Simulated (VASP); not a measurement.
PbSe:

```xyz
2
Lattice="0.0000 3.0887 3.0887 3.0887 0.0000 3.0887 3.0887 3.0887 0.0000" Properties=species:S:1:pos:R:3 pbc="T T T"
Pb    0.0000    0.0000    0.0000
Se    3.0887    3.0887    3.0887
```

Base run:

* Program: VASP 6.6.1
* Functional: PBE
* Potentials or basis: VASP PAW PBE potentials, release 64 (Pb_d, Se)
* Cutoff: 500 eV
* k mesh: 8 × 8 × 8
* Occupations: gaussian, width 0.01 eV
* Spin: no spin polarisation

Its results: band gap on the k mesh 0.38 eV; pressure 0.9 GPa.

Question: The run is repeated on the same cell with these changes: functional from PBE to r2SCAN; cutoff from 500 eV to 550 eV. What comes out?

Answer: Band gap on the k mesh 0.67 eV; pressure 0.0 GPa.

Caveats: spin-orbit coupling is left out, which moves the levels of the heavy elements; the PAW data sets were made with another functional, which shifts forces and pressure a little (at least some runs).

A k mesh can miss the band edges.

Wall times with 2 atoms in the input: PBE single point, 31 s; r2SCAN single point, 3.4 min. They ran on one MPI rank of Intel Xeon 8259CL. Launch command: `mpirun -np 1 vasp_std > vasp.out`. Each time covers all that its run computed. The hosts were shared with other jobs.
